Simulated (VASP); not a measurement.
# KPrI4 in VASP: further runs

Runs on KPrI4. Level: PBE. Tasks: single point.

Everything below comes from runs of VASP 6.6.1. Logs are shortened: lines on timing, memory, paths and dates and some standing lists are left out, and cuts for length are marked.

### 1 The cell of the first run

The structure is monoclinic, space group Cm (No. 8). The conventional cell has a = 10.970 Å, b = 11.215 Å, c = 4.912 Å, α = 90.00°, β = 90.42°, γ = 90.00°. K (site symmetry m) has 6 I at 3.42 to 3.53 Å within 4.5 Å. Pr (site symmetry m) has 6 I at 3.07 to 3.22 Å within 4.0 Å. Within 4.2 Å of I (site symmetry 1) lie 2 Pr at 3.22 Å and 1 K at 3.53 Å and 1 I at 4.16 Å. I (site symmetry m) has 1 Pr at 3.07 Å and 2 K at 3.45 Å within 4.0 Å. Within 4.1 Å of I (site symmetry m) lie 1 Pr at 3.09 Å and 2 K at 3.42 to 3.43 Å.

The cell was generated, and may not be a known phase.

### 2 Single point, PBE

INCAR

```
SYSTEM = KPrI4
PREC     = Accurate       ! precision mode
ENCUT    = 500            ! plane-wave cutoff, eV
EDIFF    = 1E-6           ! SCF threshold, eV
ISMEAR   = 0              ! smearing method
SIGMA    = 0.15           ! smearing width, eV
LREAL    = .FALSE.        ! projectors in reciprocal space
LASPH    = .TRUE.         ! aspherical terms in the spheres
NELM     = 200            ! most SCF steps
ALGO     = Normal         ! electronic algorithm
ISIF     = 2              ! what is computed and relaxed
LWAVE    = .FALSE.        ! write WAVECAR
LCHARG   = .FALSE.        ! write CHGCAR
GGA      = PE             ! functional
NBANDS   = 33             ! bands
GGA_COMPAT= .FALSE.      
LMAXMIX  = 6              ! l up to which the mixer works
```

KPOINTS

```
Automatic mesh
0
G
  2 2 3
  0 0 0
```

POSCAR

```
KPrI4
1.0
    5.4849851682     -5.6076491705      0.0415679055
    5.4849851682      5.6076491705      0.0415679055
   -0.0730595559      0.0000000000      4.9113684301
K Pr I
1 1 4
Direct
    0.4993807751      0.4993807751      0.9844607634
   -0.0015713846     -0.0015713846      0.4848033498
    0.1799426942      0.8094512566      0.9841942685
    0.8094512566      0.1799426942      0.9841942685
    0.2785196896      0.2785196896      0.4807101740
    0.7169070390      0.7169070390      0.4862201357
```

Potentials or basis: VASP PAW PBE potentials, release 64 (K_sv, Pr_3, I), 4f in core.

Started as:

```console
cat potpaw_PBE.64/K_sv/POTCAR potpaw_PBE.64/Pr_3/POTCAR potpaw_PBE.64/I/POTCAR > POTCAR
mpirun -np 1 vasp_std > vasp.out
```

OUTCAR:

```text
SYSTEM = KPrI4
   PREC = Accurate
   ENCUT = 500
   EDIFF = 1E-6
   ISMEAR = 0
   LREAL = .FALSE.
   LASPH = .TRUE.
   NELM = 200
   ISIF = 2
   GGA = PE

 ion  position               nearest neighbor table
   1  0.499  0.499  0.984-   6 3.42   6 3.43   5 3.45   5 3.45   4 3.53   3 3.53
   2  0.998  0.998  0.485-   5 3.07   6 3.09   3 3.22   4 3.22   3 3.22   4 3.22
   3  0.180  0.809  0.984-   2 3.22   2 3.22   1 3.53
   4  0.809  0.180  0.984-   2 3.22   2 3.22   1 3.53
   5  0.279  0.279  0.481-   2 3.07   1 3.45   1 3.45
   6  0.717  0.717  0.486-   2 3.09   1 3.42   1 3.43

  LATTYP: Found a base centered monoclinic cell.
 ALAT       =    10.9702853538
 B/A-ratio  =     1.0223342401
 C/A-ratio  =     0.4477469495
 COS(beta)  =    -0.0072960940

  Lattice vectors:

 A1 = (   5.4849851682,  -5.6076491705,   0.0415679055)
 A2 = (   5.4849851682,   5.6076491705,   0.0415679055)
 A3 = (  -0.0730595559,   0.0000000000,   4.9113684301)

Analysis of symmetry for initial positions (statically):
=====================================================================
 Subroutine PRICEL returns:
 Original cell was already a primitive cell.

 Routine SETGRP: Setting up the symmetry group for a
 base centered monoclinic supercell.

 Subroutine GETGRP returns: Found  2 space group operations
 (whereof  2 operations were pure point group operations)
 out of a pool of  4 trial point group operations.

The static configuration has the point symmetry C_1h.

Analysis of symmetry for dynamics (positions and initial velocities):
=====================================================================
 Subroutine PRICEL returns:
 Original cell was already a primitive cell.

 Routine SETGRP: Setting up the symmetry group for a
 base centered monoclinic supercell.

 Subroutine GETGRP returns: Found  2 space group operations
 (whereof  2 operations were pure point group operations)
 out of a pool of  4 trial point group operations.

The dynamic configuration has the point symmetry C_1h.

 Subroutine INISYM returns: Found  2 space group operations
 (whereof  2 operations are pure point group operations),
 and found     1 'primitive' translations

----------------------------------------------------------------------------------------

                                     Primitive cell

[... 79 lines left out ...]
   EDIFF  = 0.1E-05   stopping-criterion for ELM
   LREAL  =      F    real-space projection
   EDIFFG = 0.1E-04   stopping-criterion for IOM
   NSW    =      0    number of steps for IOM
   IBRION =     -1    ionic relax: 0-MD 1-quasi-New 2-CG
   NFREE  =      0    steps in history (QN), initial steepest desc. (CG)
   ISIF   =      2    stress and relaxation
   ISYM   =      2    0-nonsym 1-usesym 2-fastsym
   POTIM  = 0.5000    time-step for ionic-motion
   TEBEG  =    0.0;   TEEND  =   0.0 temperature during run
   PSTRESS=    0.0 pullay stress
   NELECT =      48.0000    total number of electrons
   NUPDOWN=      -1.0000    fix difference up-down
   EMIN   =  10.00;   EMAX   =-10.00  energy-range for DOS
   EFERMI =   0.00;   METHOD = LEGACY
   ISMEAR =     0;   SIGMA  =   0.15  broadening in eV -4-tet -1-fermi 0-gaus
   EFERMI_NEDOS =   21; number of points for ismear=-14 and -15
   IALGO  =     38    algorithm
   IMIX   =      4    mixing-type and parameters
     AMIX     =   0.40;   BMIX     =  1.00
     AMIX_MAG =   1.60;   BMIX_MAG =  1.00
  volume/ion in A,a.u.               =      50.36       339.85
  Fermi-wavevector in a.u.,A,eV,Ry     =   0.886630  1.675489 10.695725  0.786114
  Thomas-Fermi vector in A             =   2.007822
   LORBIT       =      0    0 simple, 1 ext, 2 COOP (PROOUT), +10 PAW based schemes
   GGA     = PE    functional components
   LHFCALC =     F    Hartree Fock is set to
   AEXX    =    0.0000 exact exchange contribution
   IVDW    =     0    specifies the selected vdW correction
   LEPSILON=     F    determine dielectric tensor
   LRPA    =     F    only Hartree local field effects (RPA)
 non-spin polarized calculation
 Gauss-broadening in eV      SIGMA  =   0.15
  energy-cutoff  :      500.00
  volume of cell :      302.16
 maximum number of plane-waves:      7707
 NGX is ok and might be reduce to    60

 number of electron      47.9999998 magnetization

 Free energy of the ion-electron system (eV)
  ---------------------------------------------------
  ext. energy  EPLUGINS =         0.00000000
  ---------------------------------------------------
  free energy    TOTEN  =       -20.38720549 eV

  energy without entropy =      -20.38720549  energy(sigma->0) =      -20.38720549

 E-fermi :   0.7418     XC(G=0):  -7.0433

 val. band max:        0.0700362357   @ k =   0.0000   0.0000   0.0000
 cond. band min:       2.4969115507   @ k =   0.0000   0.0000   0.0000
 fundamental gap:      2.4268753150
 Fermi energy:         0.7418081960

 k-point     1 :       0.0000    0.0000    0.0000
  band No.  band energies     occupation
      1     -36.0693      2.00000
      2     -28.7707      2.00000
      3     -18.0525      2.00000
      4     -17.9574      2.00000
      5     -17.9551      2.00000
      6     -12.3239      2.00000
[... 205 lines left out ...]
     32       6.1672      0.00000
     33       6.2364      0.00000

------------------------ aborting loop because EDIFF is reached ----------------------------------------

  FORCE on cell =-STRESS in cart. coord.  units (eV):
  Direction    XX          YY          ZZ          XY          YZ          ZX
  --------------------------------------------------------------------------------------
  -------------------------------------------------------------------------------------
  Total        0.8071708      1.0631903      0.0943178      0.0000000      0.0000000      0.1092937
  in kB        4.2799458      5.6374646      0.5001112      0.0000000      0.0000000      0.5795196
  external PRESSURE =       3.4725072 kB  Pullay stress =       0.0000000 kB

 VOLUME and BASIS-vectors are now :
 -----------------------------------------------------------------------------
  energy-cutoff  :      500.00
  volume of cell :      302.16
      direct lattice vectors                 reciprocal lattice vectors
     5.484985168 -5.607649171  0.041567906     0.091147674 -0.089163923  0.001355876
     5.484985168  5.607649171  0.041567906     0.091147674  0.089163923  0.001355876
    -0.073059556  0.000000000  4.911368430    -0.001542877  0.000000000  0.203586290

 POSITION                                       TOTAL-FORCE (eV/Angst)
 -----------------------------------------------------------------------------------
      5.40627      0.00000      4.87657        -0.014587     -0.000000     -0.008489
     10.91731      0.00000      2.46405        -0.051945     -0.000000     -0.005660
      5.35491      3.53006      4.87487         0.015442      0.051883      0.002834
      5.35491     -3.53006      4.87487         0.015442     -0.051883      0.002834
      3.02023      0.00000      2.38410        -0.014841     -0.000000      0.012881
      7.82893      0.00000      2.44761         0.050488     -0.000000     -0.004400
 -----------------------------------------------------------------------------------
    total drift:                                0.000148     -0.000000     -0.000006

  FREE ENERGIE OF THE ION-ELECTRON SYSTEM (eV)
  ---------------------------------------------------
  free  energy   TOTEN  =       -20.3872054924 eV

  energy  without entropy=      -20.3872054923  energy(sigma->0) =      -20.38720549
```

OSZICAR:

```text
N       E                     dE             d eps       ncg     rms          rms(c)
DAV:   1     0.344994632799E+03    0.34499E+03   -0.18825E+04   396   0.115E+03
DAV:   2     0.100676942340E+02   -0.33493E+03   -0.32481E+03   506   0.263E+02
DAV:   3    -0.193074186792E+02   -0.29375E+02   -0.29232E+02   600   0.701E+01
DAV:   4    -0.206594021408E+02   -0.13520E+01   -0.13488E+01   648   0.153E+01
DAV:   5    -0.206990752041E+02   -0.39673E-01   -0.39666E-01   608   0.194E+00    0.638E+00
DAV:   6    -0.204109490123E+02    0.28813E+00   -0.42167E-01   504   0.297E+00    0.406E+00
DAV:   7    -0.203780883601E+02    0.32861E-01   -0.52129E-01   526   0.300E+00    0.122E+00
DAV:   8    -0.203843124158E+02   -0.62241E-02   -0.61905E-02   508   0.108E+00    0.556E-01
DAV:   9    -0.203861269573E+02   -0.18145E-02   -0.49671E-03   551   0.313E-01    0.244E-01
DAV:  10    -0.203869232232E+02   -0.79627E-03   -0.11222E-03   442   0.158E-01    0.571E-02
DAV:  11    -0.203871305842E+02   -0.20736E-03   -0.18791E-04   536   0.659E-02    0.302E-02
DAV:  12    -0.203871929714E+02   -0.62387E-04   -0.87647E-05   442   0.379E-02    0.114E-02
DAV:  13    -0.203872050546E+02   -0.12083E-04   -0.23853E-05   484   0.222E-02    0.429E-03
DAV:  14    -0.203872054924E+02   -0.43777E-06   -0.13091E-06   374   0.517E-03
   1 F= -.20387205E+02 E0= -.20387205E+02  d E =-.137338E-10
```

Wall time 36 s (1 thread of Intel Xeon 6975P-C (Granite Rapids), shared host); peak memory 0.36 GiB.

Results:

| Property | Result |
| --- | --- |
| Free energy | -20.3872 eV |
| Pressure | 0.3 GPa |
| Largest force | 0.054 eV/Å |
| Band gap on the k mesh | 2.43 eV |

Forces in eV/Å, atoms in the order of the input:
```
K   -0.015  0.000 -0.008
Pr  -0.052  0.000 -0.006
I    0.015  0.052  0.003
I    0.015 -0.052  0.003
I   -0.015  0.000  0.013
I    0.050  0.000 -0.004
```

Levels at points of the mesh, in eV from the valence-band top:
```csv
k point,band 20,band 21,band 22,band 23,band 24,band 25,band 26,band 27,band 28,band 29
"(0.00, 0.00, 0.00)",-0.58,-0.28,-0.23,-0.21,0.00,2.43,3.18,3.42,4.16,4.61
"(0.50, 0.00, 0.00)",-0.78,-0.50,-0.36,-0.34,-0.18,2.47,3.23,3.44,4.67,4.81
"(0.50, 0.50, 0.00)",-0.62,-0.60,-0.51,-0.33,-0.29,2.46,3.20,3.60,4.00,4.61
```

Caveat: the k points lie up to 0.43 Å⁻¹ apart; spin-orbit coupling is left out, which moves the levels of the heavy elements; the 4f electrons are frozen in the core, so they carry no moment and show no levels. A k mesh can miss the band edges.

### 3 Single point, PBE

This run uses another cell than the first one, of 51.95 Å³/atom.

INCAR

```
PREC = Accurate ; ENCUT = 500
EDIFF = 1E-6 ; ISMEAR = 0
SIGMA = 0.15 ; LREAL = F
LASPH = T ; NELM = 200
ALGO = Normal ; ISIF = 2
LWAVE = F ; LCHARG = F
GGA = PE ; NBANDS = 33
GGA_COMPAT = F ; LMAXMIX = 6
```

KPOINTS

```
regular mesh
0
Gamma
  2 2 3
```

POSCAR

```
KPrI4
1.0
    5.5770592094     -5.7126534708      0.0000000000
    5.5770592094      5.7126534708      0.0000000000
    0.0000000000      0.0000000000      4.8915060136
K Pr I
1 1 4
Direct
    0.5000000000      0.5000000000      0.5000000000
    0.0000000000      0.0000000000      0.0000000000
    0.8168190374      0.1831809626      0.5000000000
    0.2776220558      0.2776220558      0.0000000000
    0.7223779442      0.7223779442      0.0000000000
    0.1831809626      0.8168190374      0.5000000000
```

Potentials or basis: VASP PAW PBE potentials, release 64 (K_sv, Pr_3, I), 4f in core.

Started as:

```console
cat potpaw_PBE.64/K_sv/POTCAR potpaw_PBE.64/Pr_3/POTCAR potpaw_PBE.64/I/POTCAR > POTCAR
mpirun -np 1 vasp_std > vasp.out
```

OUTCAR:

```text
PREC = Accurate
   ENCUT = 500
   EDIFF = 1E-6
   ISMEAR = 0
   LREAL = F
   LASPH = T
   NELM = 200
   ISIF = 2
   GGA = PE

 ion  position               nearest neighbor table
   1  0.500  0.500  0.500-   4 3.48   5 3.48   4 3.48   5 3.48   3 3.62   6 3.62
   2  0.000  0.000  0.000-   4 3.10   5 3.10   3 3.22   6 3.22   3 3.22   6 3.22
   3  0.817  0.183  0.500-   2 3.22   2 3.22   1 3.62
   4  0.278  0.278  0.000-   2 3.10   1 3.48   1 3.48
   5  0.722  0.722  0.000-   2 3.10   1 3.48   1 3.48
   6  0.183  0.817  0.500-   2 3.22   2 3.22   1 3.62

  LATTYP: Found a base centered orthorhombic cell.
[... 402 lines left out ...]
  -------------------------------------------------------------------------------------
  Total       -0.0984980      0.5092392     -0.2640378      0.0000000      0.0000000      0.0000000
  in kB       -0.5063169      2.6176806     -1.3572536      0.0000000      0.0000000      0.0000000
  external PRESSURE =       0.2513700 kB  Pullay stress =       0.0000000 kB

 VOLUME and BASIS-vectors are now :
 -----------------------------------------------------------------------------
  energy-cutoff  :      500.00
  volume of cell :      311.68
      direct lattice vectors                 reciprocal lattice vectors
     5.577059209 -5.712653471  0.000000000     0.089652984 -0.087525001  0.000000000
     5.577059209  5.712653471  0.000000000     0.089652984  0.087525001  0.000000000
     0.000000000  0.000000000  4.891506014     0.000000000  0.000000000  0.204436016

 POSITION                                       TOTAL-FORCE (eV/Angst)
 -----------------------------------------------------------------------------------
      5.57706      0.00000      2.44575        -0.000000     -0.000000     -0.000000
      0.00000      0.00000      0.00000        -0.000000      0.000000     -0.000000
      5.57706     -3.61975      2.44575        -0.000000     -0.034085     -0.000000
      3.09663      0.00000      0.00000        -0.033252      0.000000     -0.000000
      8.05749      0.00000      0.00000         0.033252      0.000000     -0.000000
      5.57706      3.61975      2.44575        -0.000000      0.034085      0.000000
 -----------------------------------------------------------------------------------
    total drift:                                0.000000      0.000000     -0.000000

  FREE ENERGIE OF THE ION-ELECTRON SYSTEM (eV)
  ---------------------------------------------------
  free  energy   TOTEN  =       -20.4137690230 eV

  energy  without entropy=      -20.4137690230  energy(sigma->0) =      -20.41376902
```

OSZICAR:

```text
N       E                     dE             d eps       ncg     rms          rms(c)
DAV:   1     0.329253345193E+03    0.32925E+03   -0.18225E+04   396   0.115E+03
DAV:   2     0.809307335586E+01   -0.32116E+03   -0.31148E+03   530   0.248E+02
DAV:   3    -0.196939223767E+02   -0.27787E+02   -0.27641E+02   599   0.675E+01
DAV:   4    -0.207023027493E+02   -0.10084E+01   -0.10064E+01   608   0.136E+01
DAV:   5    -0.207397915133E+02   -0.37489E-01   -0.37483E-01   640   0.182E+00    0.619E+00
DAV:   6    -0.204407062381E+02    0.29909E+00   -0.43492E-01   478   0.293E+00    0.394E+00
DAV:   7    -0.204039879020E+02    0.36718E-01   -0.53951E-01   526   0.301E+00    0.122E+00
DAV:   8    -0.204107338918E+02   -0.67460E-02   -0.62761E-02   517   0.106E+00    0.549E-01
DAV:   9    -0.204127018839E+02   -0.19680E-02   -0.46365E-03   534   0.318E-01    0.224E-01
DAV:  10    -0.204134726556E+02   -0.77077E-03   -0.11219E-03   443   0.157E-01    0.554E-02
DAV:  11    -0.204136942310E+02   -0.22158E-03   -0.19909E-04   511   0.671E-02    0.329E-02
DAV:  12    -0.204137530210E+02   -0.58790E-04   -0.84469E-05   482   0.361E-02    0.138E-02
DAV:  13    -0.204137685075E+02   -0.15486E-04   -0.27716E-05   466   0.246E-02    0.453E-03
DAV:  14    -0.204137690230E+02   -0.51556E-06   -0.10516E-06   351   0.526E-03
   1 F= -.20413769E+02 E0= -.20413769E+02  d E =-.596360E-14
```

Run time: 37 s. Hardware: 1 thread of Intel Xeon 6975P-C (Granite Rapids), shared host; peak memory 0.36 GiB.

Results:

```
Free energy            : -20.4138 eV
Pressure               : 0.0 GPa
Largest force          : 0.034 eV/Å
Band gap on the k mesh : 2.42 eV
```

Forces on the atoms (eV/Å):
```
K    0.000  0.000  0.000
Pr   0.000  0.000  0.000
I    0.000 -0.034  0.000
I   -0.033  0.000  0.000
I    0.033  0.000  0.000
I    0.000  0.034  0.000
```

Levels at points of the mesh, in eV from the valence-band top:
| k point | band 22 | band 23 | band 24 | band 25 | band 26 | band 27 |
| --- | --- | --- | --- | --- | --- | --- |
| (0.00, 0.00, 0.00) | -0.24 | -0.17 | 0.00 | 2.42 | 3.19 | 3.42 |
| (0.50, 0.00, 0.00) | -0.35 | -0.29 | -0.16 | 2.46 | 3.24 | 3.45 |
| (0.50, 0.50, 0.00) | -0.52 | -0.30 | -0.24 | 2.45 | 3.21 | 3.60 |

Caveat: the k points lie up to 0.43 Å⁻¹ apart; spin-orbit coupling is left out, which moves the levels of the heavy elements; the 4f electrons are frozen in the core, so they carry no moment and show no levels. A k mesh can miss the band edges.
